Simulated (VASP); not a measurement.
# Hf4Cl3 (R-3m) in VASP: single point with PBE

Aim: the single point of Hf4Cl3 with PBE.

Everything below comes from runs of VASP 6.6.1. Logs are shortened: lines on timing, memory, paths and dates and some standing lists are left out, and cuts for length are marked.

### Step 1. The cell of the first run

The structure is trigonal, space group R-3m (No. 166). The conventional cell has a = 4.155 Å, b = 4.155 Å, c = 29.836 Å, α = 90.00°, β = 90.00°, γ = 120.00°. Hf (site symmetry 3m) has 6 Cl at 2.65 to 3.43 Å and 6 Hf at 3.30 to 3.58 Å within 3.6 Å. Hf (site symmetry 3m) has 4 Cl at 2.41 to 2.58 Å within 3.2 Å. Cl (site symmetry 3m) has 4 Hf at 2.41 to 2.58 Å within 3.2 Å. Within 3.5 Å of Cl (site symmetry -3m) lie 6 Hf at 2.65 Å.

The cell was generated, and may not be a known phase.

### Step 2. Single point, PBE

The input, INCAR:

```
PREC     = Accurate       # precision mode
ENCUT    = 500            # plane-wave cutoff, eV
EDIFF    = 1E-6           # SCF threshold, eV
ISMEAR   = 0              # smearing method
SIGMA    = 0.2            # smearing width, eV
LREAL    = False          # projectors in reciprocal space
LASPH    = True           # aspherical terms in the spheres
NELM     = 120            # most SCF steps
ALGO     = Normal         # electronic algorithm
ISIF     = 2              # what is computed and relaxed
LWAVE    = False          # write WAVECAR
LCHARG   = False          # write CHGCAR
GGA      = PE             # functional
NBANDS   = 40             # bands
GGA_COMPAT= False
```

The input, KPOINTS:

```
regular mesh
0
Gamma
  5 5 5
```

The input, POSCAR:

```
Hf4Cl3
1.0
    2.0773781527      1.1993748357      9.9452929500
   -2.0773781527      1.1993748357      9.9452929500
    0.0000000000     -2.3987496714      9.9452929500
Hf Cl
4 3
Direct
    0.6287905437      0.6287905437      0.6287905437
    0.8728928671      0.8728928671      0.8728928671
    0.1271071329      0.1271071329      0.1271071329
    0.3712094563      0.3712094563      0.3712094563
    0.2134263452      0.2134263452      0.2134263452
    0.7865736548      0.7865736548      0.7865736548
    0.0000000000      0.0000000000      0.0000000000
```

Potentials or basis: VASP PAW PBE potentials, release 64 (Hf_pv, Cl).

On the command line:

```bash
> cat potpaw_PBE.64/Hf_pv/POTCAR potpaw_PBE.64/Cl/POTCAR > POTCAR
> mpirun -np 1 vasp_std > vasp.out
```

OUTCAR:

```text
PREC = Accurate
   ENCUT = 500
   EDIFF = 1E-6
   ISMEAR = 0
   LREAL = False
   LASPH = True
   NELM = 120
   ISIF = 2
   GGA = PE

 ion  position               nearest neighbor table
   1  0.629  0.629  0.629-   7 2.65   7 2.65   7 2.65   4 3.30   4 3.30   4 3.30   2 3.58   2 3.58
                             2 3.58
   2  0.873  0.873  0.873-   5 2.41   5 2.41   5 2.41   6 2.58   3 3.37   3 3.37   3 3.37   1 3.58
                             1 3.58   1 3.58
   3  0.127  0.127  0.127-   6 2.41   6 2.41   6 2.41   5 2.58   2 3.37   2 3.37   2 3.37   4 3.58
                             4 3.58   4 3.58
   4  0.371  0.371  0.371-   7 2.65   7 2.65   7 2.65   1 3.30   1 3.30   1 3.30   3 3.58   3 3.58
                             3 3.58
   5  0.213  0.213  0.213-   2 2.41   2 2.41   2 2.41   3 2.58
   6  0.787  0.787  0.787-   3 2.41   3 2.41   3 2.41   2 2.58
   7  0.000  0.000  0.000-   1 2.65   1 2.65   4 2.65   4 2.65   1 2.65   4 2.65

  LATTYP: Found a trigonal (rhomboedric) cell.
 ALAT       =    10.2304863935
 COS(alpha) =     0.9175352111

  Lattice vectors:

 A1 = (   2.0773781527,   1.1993748357,   9.9452929500)
 A2 = (  -2.0773781527,   1.1993748357,   9.9452929500)
 A3 = (   0.0000000000,  -2.3987496714,   9.9452929500)

Analysis of symmetry for initial positions (statically):
=====================================================================
 Subroutine PRICEL returns:
 Original cell was already a primitive cell.

 Routine SETGRP: Setting up the symmetry group for a
 trigonal (rhombohedral) supercell.

 Subroutine GETGRP returns: Found 12 space group operations
 (whereof 12 operations were pure point group operations)
 out of a pool of 12 trial point group operations.

The static configuration has the point symmetry D_3d.

Analysis of symmetry for dynamics (positions and initial velocities):
=====================================================================
 Subroutine PRICEL returns:
 Original cell was already a primitive cell.

 Routine SETGRP: Setting up the symmetry group for a
 trigonal (rhombohedral) supercell.

 Subroutine GETGRP returns: Found 12 space group operations
 (whereof 12 operations were pure point group operations)
 out of a pool of 12 trial point group operations.

The dynamic configuration has the point symmetry D_3d.

 Subroutine INISYM returns: Found 12 space group operations
 (whereof 12 operations are pure point group operations),
 and found     1 'primitive' translations

----------------------------------------------------------------------------------------

                                     Primitive cell

  volume of cell :     148.6755

  direct lattice vectors                    reciprocal lattice vectors
     2.077378153  1.199374836  9.945292950     0.240688003  0.138961284  0.033516693
    -2.077378153  1.199374836  9.945292950    -0.240688003  0.138961284  0.033516693
     0.000000000 -2.398749671  9.945292950     0.000000000 -0.277922567  0.033516693

  length of vectors
    10.230486393 10.230486393 10.230486393     0.279936282  0.279936282  0.279936282

  position of ions in fractional coordinates (direct lattice)
     0.628790544  0.628790544  0.628790544
     0.872892867  0.872892867  0.872892867
     0.127107133  0.127107133  0.127107133
     0.371209456  0.371209456  0.371209456
     0.213426345  0.213426345  0.213426345
     0.786573655  0.786573655  0.786573655
     0.000000000  0.000000000  0.000000000

  ion indices of the primitive-cell ions
   primitive index   ion index
                 1           1
                 2           2
                 3           3
                 4           4
                 5           5
                 6           6
                 7           7

----------------------------------------------------------------------------------------

 KPOINTS: regular mesh

Automatic generation of k-mesh.
 Grid dimensions read from file:
 generate k-points for:    5    5    5

 Generating k-lattice:

  Cartesian coordinates                     Fractional coordinates (reciprocal lattice)
     0.048137601  0.027792257  0.006703339     0.200000000  0.000000000 -0.000000000
    -0.048137601  0.027792257  0.006703339     0.000000000  0.200000000 -0.000000000
     0.000000000 -0.055584513  0.006703339    -0.000000000 -0.000000000  0.200000000

  Length of vectors
     0.055987256  0.055987256  0.055987256

  Shift w.r.t. Gamma in fractional coordinates (k-lattice)
     0.000000000  0.000000000  0.000000000

 Subroutine IBZKPT returns following result:
 ===========================================

 Found     19 irreducible k-points:

 Following reciprocal coordinates:
            Coordinates               Weight
  0.000000  0.000000  0.000000      1.000000
  0.200000 -0.000000  0.000000      6.000000
  0.400000  0.000000  0.000000      6.000000
  0.200000  0.200000  0.000000      6.000000
  0.400000  0.200000  0.000000     12.000000
 -0.400000  0.200000  0.000000     12.000000
[... 11 lines left out ...]
  0.400000  0.400000  0.400000      2.000000
 -0.400000  0.400000  0.400000      6.000000
   k-points           NKPTS =     19   k-points in BZ     NKDIM =     19   number of bands    NBANDS=     40
   number of dos      NEDOS =    301   number of ions     NIONS =      7
   total plane-waves  NPLWV = 512000
   dimension x,y,z NGX =    80 NGY =   80 NGZ =   80
   dimension x,y,z NGXF=   160 NGYF=  160 NGZF=  160
   ions per type =               4   3
   NGX,Y,Z   is equivalent  to a cutoff of  13.00, 13.00, 13.00 a.u.
   NGXF,Y,Z  is equivalent  to a cutoff of  26.00, 26.00, 26.00 a.u.
 SYSTEM =  unknown system
   PREC   = accura    normal or accurate (medium, high low for compatibility)
   ISTART =      0    job   : 0-new  1-cont  2-samecut
   ICHARG =      2    charge: 1-file 2-atom 10-const
   ISPIN  =      1    spin polarized calculation?
   LNONCOLLINEAR =      F non collinear calculations
   LSORBIT =      F    spin-orbit coupling
   LASPH  =      T    aspherical Exc in radial PAW
   ENCUT  =  500.0 eV  36.75 Ry    6.06 a.u.  18.65 18.65 18.65*2*pi/ulx,y,z
   NELM   =    120;   NELMIN=  2; NELMDL= -5     # of ELM steps
   EDIFF  = 0.1E-05   stopping-criterion for ELM
   LREAL  =      F    real-space projection
   EDIFFG = 0.1E-04   stopping-criterion for IOM
   NSW    =      0    number of steps for IOM
   IBRION =     -1    ionic relax: 0-MD 1-quasi-New 2-CG
   NFREE  =      0    steps in history (QN), initial steepest desc. (CG)
   ISIF   =      2    stress and relaxation
   ISYM   =      2    0-nonsym 1-usesym 2-fastsym
   POTIM  = 0.5000    time-step for ionic-motion
   TEBEG  =    0.0;   TEEND  =   0.0 temperature during run
   PSTRESS=    0.0 pullay stress
   NELECT =      61.0000    total number of electrons
   NUPDOWN=      -1.0000    fix difference up-down
   EMIN   =  10.00;   EMAX   =-10.00  energy-range for DOS
   EFERMI =   0.00;   METHOD = LEGACY
   ISMEAR =     0;   SIGMA  =   0.20  broadening in eV -4-tet -1-fermi 0-gaus
   EFERMI_NEDOS =   21; number of points for ismear=-14 and -15
   IALGO  =     38    algorithm
   IMIX   =      4    mixing-type and parameters
     AMIX     =   0.40;   BMIX     =  1.00
     AMIX_MAG =   1.60;   BMIX_MAG =  1.00
  volume/ion in A,a.u.               =      21.24       143.33
  Fermi-wavevector in a.u.,A,eV,Ry     =   1.216480  2.298814 20.134225  1.479824
  Thomas-Fermi vector in A             =   2.351833
   LORBIT       =      0    0 simple, 1 ext, 2 COOP (PROOUT), +10 PAW based schemes
   GGA     = PE    functional components
   LHFCALC =     F    Hartree Fock is set to
   AEXX    =    0.0000 exact exchange contribution
   IVDW    =     0    specifies the selected vdW correction
   LEPSILON=     F    determine dielectric tensor
   LRPA    =     F    only Hartree local field effects (RPA)
 non-spin polarized calculation
 Gauss-broadening in eV      SIGMA  =   0.20
  energy-cutoff  :      500.00
  volume of cell :      148.68
 maximum number of plane-waves:      3796
 NGX is ok and might be reduce to    80

 number of electron      60.9999999 magnetization

 Free energy of the ion-electron system (eV)
  ---------------------------------------------------
  ext. energy  EPLUGINS =         0.00000000
  ---------------------------------------------------
  free energy    TOTEN  =       -44.05790034 eV

  energy without entropy =      -43.94456989  energy(sigma->0) =      -44.00123512

 E-fermi :   6.0392     XC(G=0): -10.6596

 val. band max:        6.0302492314   @ k =   0.4000   0.2000   0.0000
 cond. band min:       6.0533879202   @ k =  -0.4000   0.2000   0.0000
 fundamental gap:      0.0231386888
 Fermi energy:         6.0391517063

 k-point     1 :       0.0000    0.0000    0.0000
  band No.  band energies     occupation
      1     -25.6852      2.00000
      2     -25.6852      2.00000
      3     -25.6150      2.00000
      4     -25.6084      2.00000
      5     -25.6084      2.00000
      6     -25.4879      2.00000
[... 32 lines left out ...]
     39       8.9600      0.00000
     40       9.0334      0.00000

 k-point     2 :       0.2000   -0.0000    0.0000
  band No.  band energies     occupation
      1     -25.7107      2.00000
      2     -25.6977      2.00000
      3     -25.6659      2.00000
      4     -25.6042      2.00000
      5     -25.5562      2.00000
      6     -25.5307      2.00000
[... 32 lines left out ...]
     39       8.5228      0.00000
     40       8.7751      0.00000

 k-point     3 :       0.4000    0.0000    0.0000
  band No.  band energies     occupation
      1     -25.7578      2.00000
      2     -25.7153      2.00000
      3     -25.6925      2.00000
      4     -25.6004      2.00000
      5     -25.5984      2.00000
      6     -25.5540      2.00000
[... 638 lines left out ...]
  band No.  band energies     occupation
      1     -25.6850      2.00000
      2     -25.6850      2.00000
      3     -25.6134      2.00000
      4     -25.6088      2.00000
      5     -25.6088      2.00000
      6     -25.4875      2.00000
[... 32 lines left out ...]
     39       8.7611      0.00000
     40       8.7611      0.00000

 k-point    19 :      -0.4000    0.4000    0.4000
  band No.  band energies     occupation
      1     -25.7106      2.00000
      2     -25.6979      2.00000
      3     -25.6665      2.00000
      4     -25.6035      2.00000
      5     -25.5635      2.00000
      6     -25.5178      2.00000
[... 32 lines left out ...]
     39       8.2843      0.00000
     40       8.8308      0.00000

------------------------ aborting loop because EDIFF is reached ----------------------------------------

  FORCE on cell =-STRESS in cart. coord.  units (eV):
  Direction    XX          YY          ZZ          XY          YZ          ZX
  --------------------------------------------------------------------------------------
  -------------------------------------------------------------------------------------
  Total       -0.5401246     -0.5401246     -0.3882303     -0.0000000      0.0000000      0.0000000
  in kB       -5.8205655     -5.8205655     -4.1837012     -0.0000000      0.0000000      0.0000000
  external PRESSURE =      -5.2749441 kB  Pullay stress =       0.0000000 kB

 VOLUME and BASIS-vectors are now :
 -----------------------------------------------------------------------------
  energy-cutoff  :      500.00
  volume of cell :      148.68
      direct lattice vectors                 reciprocal lattice vectors
     2.077378153  1.199374836  9.945292950     0.240688003  0.138961284  0.033516693
    -2.077378153  1.199374836  9.945292950    -0.240688003  0.138961284  0.033516693
     0.000000000 -2.398749671  9.945292950     0.000000000 -0.277922567  0.033516693

 POSITION                                       TOTAL-FORCE (eV/Angst)
 -----------------------------------------------------------------------------------
      0.00000      0.00000     18.76052         0.000000     -0.000000      0.016682
      0.00000      0.00000     26.04353         0.000000      0.000000      0.028299
      0.00000      0.00000      3.79235         0.000000     -0.000000     -0.028299
      0.00000      0.00000     11.07536         0.000000      0.000000     -0.016682
      0.00000      0.00000      6.36776         0.000000     -0.000000     -0.099164
      0.00000      0.00000     23.46812         0.000000      0.000000      0.099164
      0.00000      0.00000      0.00000         0.000000     -0.000000     -0.000000
 -----------------------------------------------------------------------------------
    total drift:                               -0.000000      0.000000     -0.000000

  FREE ENERGIE OF THE ION-ELECTRON SYSTEM (eV)
  ---------------------------------------------------
  free  energy   TOTEN  =       -44.0579003397 eV

  energy  without entropy=      -43.9445698942  energy(sigma->0) =      -44.00123512
```

Run time: 15 min. Hardware: 1 thread of Intel Xeon 8481C, shared host; peak memory 0.92 GiB.

What came out:

```
Free energy            : -44.0579 eV
Pressure               : -0.5 GPa
Largest force          : 0.099 eV/Å
Band gap on the k mesh : zero (an odd number of electrons rules out a gap without spin polarisation)
```

Forces on the atoms (eV/Å):
```
Hf   0.000  0.000  0.017
Hf   0.000  0.000  0.028
Hf   0.000  0.000 -0.028
Hf   0.000  0.000 -0.017
Cl   0.000  0.000 -0.099
Cl   0.000  0.000  0.099
Cl   0.000  0.000  0.000
```

Levels at points of the mesh, in eV from the Fermi level:
| k point | band 28 | band 29 | band 30 | band 31 | band 32 | band 33 | band 34 | band 35 |
| --- | --- | --- | --- | --- | --- | --- | --- | --- |
| (0.00, 0.00, 0.00) | -0.59 | -0.48 | 0.03 | 0.03 | 0.37 | 0.68 | 1.22 | 1.22 |

Caveat: spin-orbit coupling is left out, which moves the levels of the heavy elements; an odd number of electrons without spin polarisation forces a metal; a magnetic or distorted state may lie lower.

The gap in the log of VASP goes by the Fermi energy; the results here count the filled bands.